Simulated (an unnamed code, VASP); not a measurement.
**One calculation of TiSi2, two programs**

```
Ti Si
1.0
    -4.78089    0.00000    0.00000
     0.00000   -4.25814    4.11616
     0.00000    4.25814    4.11616
Ti Si
4 8
Direct
  0.50000 0.50000 0.50000
  0.00000 0.00000 0.00000
  0.75000 0.00000 0.50000
  0.25000 0.50000 0.00000
  0.50000 0.16267 0.16267
  0.00000 0.66267 0.66267
  0.50000 0.83733 0.83733
  0.00000 0.33733 0.33733
  0.25000 0.83733 0.33733
  0.75000 0.33733 0.83733
  0.25000 0.16267 0.66267
  0.75000 0.66267 0.16267
```

Alike in both runs: functional r2SCAN; k mesh 8 × 6 × 6; occupations gaussian, width 0.1 eV; no spin polarisation.

The unnamed code relaxed the structure, and its values are those at the end. VASP's run is a single point on that final structure, the one shown.

```csv
,VASP,unnamed code
version,VASP 6.6.1,unnamed code
potentials or method,"VASP PAW PBE potentials, release 64 (Ti_sv, Si)","scalar-relativistic, plane waves, PAW"
plane-wave cutoff (eV),520,500
valence electrons in the cell,80,80
```

The unnamed code gave:

```
gap on the k mesh at the Fermi level (eV) : none
pressure (GPa)                            : 0.0
```

Task: What did VASP give for the same quantities?

Result: gap on the k mesh at the Fermi level (eV): none; pressure (GPa): 0.3.

VASP's potentials were made for PBE, not for r2SCAN. A gap of «none» marks a metal or a gap that the smearing closes. With one functional, cell and mesh, what is left measures potentials, basis and numerics.

Time and hardware:

|  | unnamed code | VASP |
| --- | --- | --- |
| wall time | 152 s | not given |
| run on | 2 threads | 1 core |
| processor | Intel Xeon at 2.5 GHz (Skylake/Cascade Lake) | virtual AMD Turin |
| launch command | `dft run input.yaml --threads 2 --pin off --max-ram 5120MiB --backend cpu --events-out ev --progress --plain --runs-dir out` | `mpirun -np 1 vasp_std > vasp.out` |

Each run was timed once on a host shared with other jobs, which can slow it. The unnamed code's time covers its whole relaxation, of 2 steps. The unnamed code was a development build.
